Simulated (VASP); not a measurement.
Wanted: the native input for a VASP 6.6.1 run.

- Task: single point
- Functional: PBEsol
- Potentials or basis: VASP PAW PBE potentials, release 64 (Nb_sv, P)
- Cutoff: 520 eV
- k mesh: 10 × 10 × 4
- Occupations: gaussian, width 0.1 eV
- Spin: no spin polarisation
- Dipole correction: no
- Further INCAR settings: ALGO = Normal; EDIFF = 1e-06; NBANDS = 46

The structure of NbP lies in POSCAR:

```
NbP
1.0
    3.3534525354      0.0000000000      0.0000000000
    0.0000000000      3.3534525354      0.0000000000
    0.0000000000      0.0000000000     11.1858173569
Nb P
4 4
Direct
    0.5000000000      0.5000000000      0.0006125856
    0.0000000000      0.5000000000      0.7506125856
    0.0000000000      0.0000000000      0.5006125856
    0.5000000000      0.0000000000      0.2506125856
    0.0000000000      0.0000000000      0.0820159894
    0.5000000000      0.0000000000      0.8320159894
    0.5000000000      0.5000000000      0.5820159894
    0.0000000000      0.5000000000      0.3320159894
```

This cell differs from its parent crystal: biaxial strain in the a-b plane: +1.0 %, then relaxed in part.

The input as run:

INCAR

```
SYSTEM = NbP
ALGO = Normal
EDIFF = 1E-6
ENCUT = 520
GGA = PS
ISIF = 2
ISMEAR = 0
LASPH = .TRUE.
LCHARG = .TRUE.
LELF = .TRUE.
LREAL = .FALSE.
LVHAR = .TRUE.
LWAVE = .FALSE.
NBANDS = 46
NELM = 100
PREC = Accurate
SIGMA = 0.1
```

KPOINTS

```
k-points
0
G
  10 10 4
  0 0 0
```

Potentials or basis: VASP PAW PBE potentials, release 64 (Nb_sv, P).

The run is started by

```sh
$ cat potpaw_PBE.64/Nb_sv/POTCAR potpaw_PBE.64/P/POTCAR > POTCAR
$ mpirun -np 1 vasp_std > vasp.out
```

Results of the run:

```json
{"Pressure": "-2.7 GPa", "Band gap on the k mesh": "zero (bands 36 and 37 overlap by 0.03 eV)"}
```

Caveat: the cell differs from its parent crystal (biaxial strain in the a-b plane: +1.0 %, then relaxed in part); the PAW data sets were made with another functional, which shifts forces and pressure a little.

Run time: 3.4 min on 1 thread of Intel(R) Xeon(R) 6975P-C (Granite Rapids), on a shared host, peak memory 0.41 GiB.
